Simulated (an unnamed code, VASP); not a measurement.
# Two plane-wave programs on OsO2F2

File INCAR:

```
PREC     = Accurate       # precision mode
ENCUT    = 520            # plane-wave cutoff, eV
EDIFF    = 1E-6           # SCF threshold, eV
ISMEAR   = 0              # smearing method
SIGMA    = 0.01           # smearing width, eV
LREAL    = F              # projectors in reciprocal space
LASPH    = T              # aspherical terms in the spheres
NELM     = 150            # most SCF steps
ALGO     = Normal         # electronic algorithm
ISIF     = 2              # what is computed and relaxed
LWAVE    = F              # write WAVECAR
LCHARG   = F              # write CHGCAR
MAGMOM   = 0 0 2 0 0 0 0 0 0 0 0 0 0 0 0 # initial moments
LORBIT   = 11             # projections on sites
LSORBIT  = T              # spin-orbit coupling
GGA_COMPAT= F            
LORBMOM  = T            
LMAXMIX  = 4              # l up to which the mixer works
GGA      = PE             # functional
NBANDS   = 49             # bands
```

KPOINTS

```
Automatic mesh
0
Gamma
  1 1 1
```

Contents of POSCAR:

```
OsO2F2
1.0
   10.9400000000      0.0000000000      0.0000000000
    0.0000000000     10.9400000000      0.0000000000
    0.0000000000      0.0000000000     11.4300000000
Os O F
1 2 2
Direct
    0.5001636200      0.5001636200      0.5150253700
    0.5889936000      0.5889936000      0.6064085700
    0.4113345500      0.4113345500      0.6064085700
    0.5830667300      0.4172605100      0.3937007900
    0.4172605100      0.5830667300      0.3937007900
```

Input for the unnamed code:

```yaml
crystal:
  lattice:
    - [10.94, 0.0, 0.0]
    - [0.0, 10.94, 0.0]
    - [0.0, 0.0, 11.43]
  atoms:
    - { symbol: Os, position: [0.50016362, 0.50016362, 0.51502537], spin: 2.0, spin_axis: [0.0, 0.0, 1.0] }
    - { symbol: O, position: [0.5889936, 0.5889936, 0.60640857] }
    - { symbol: O, position: [0.41133455, 0.41133455, 0.60640857] }
    - { symbol: F, position: [0.58306673, 0.41726051, 0.39370079] }
    - { symbol: F, position: [0.41726051, 0.58306673, 0.39370079] }
basis:
  ecutwfc: 420
  ecutrho_ratio: 4
kpoints:
  mp_grid: { grid: [1, 1, 1] }
hamiltonian:
  xc: pbe
scf:
  occupations: { method: gaussian, width: 0.01 }
output:
  forces: true
  eigenvalues: true
  populations: true
  write_density: true
  write_potential: true
  elf: true
  volumetric_format: npy
magnetization:
  noncollinear: true
  spin_orbit: true
```

Alike in both runs: task single point; functional PBE; k mesh 1 × 1 × 1; occupations gaussian, width 0.01 eV; non-collinear spin, spin-orbit coupling.

|  | VASP | unnamed code |
| --- | --- | --- |
| version | VASP 6.6.1 | unnamed code |
| potentials or method | VASP PAW PBE potentials, release 64 (Os, O, F), cutoff 520 eV | plane waves, PAW |
| valence electrons in the cell | 34 | 42 |

VASP gave:

| Property | Result |
| --- | --- |
| rms of the force components (eV/Å) | 0.083 |
| net moment per atom (μB) | 0.39 |

Question: Estimate the unnamed code's values.

Answer: rms of the force components (eV/Å): 1.344; net moment per atom (μB): 0.00.

The net moments are unlike, so the other rows may belong to different states. Atom by atom the forces differ by 1.410 eV/Å (rms over components). VASP's potentials hold 34 valence electrons a cell and the unnamed code's 42, so a difference there can come from the potentials and not from the codes. The unnamed code's warnings: seeded moment not kept, structure snapped to symmetry, xc potential rough in thin density.

Run times:

|  | unnamed code | VASP |
| --- | --- | --- |
| wall time | 64 s | not given |
| run on | 2 threads | 1 core |
| processor | Intel Xeon Platinum 8375C (Ice Lake) | Intel Xeon Platinum 8259CL (Skylake/Cascade Lake) |
| launch command | `dft run input.yaml --threads 2 --pin off --max-ram 5120MiB --backend cpu --events-out ev --progress --plain --runs-dir out` | `mpirun -np 1 vasp_ncl > vasp.out` |

Each run was timed once on a shared host, so it is rough. A run may also have computed things that aren't shown. The unnamed code was a development build.
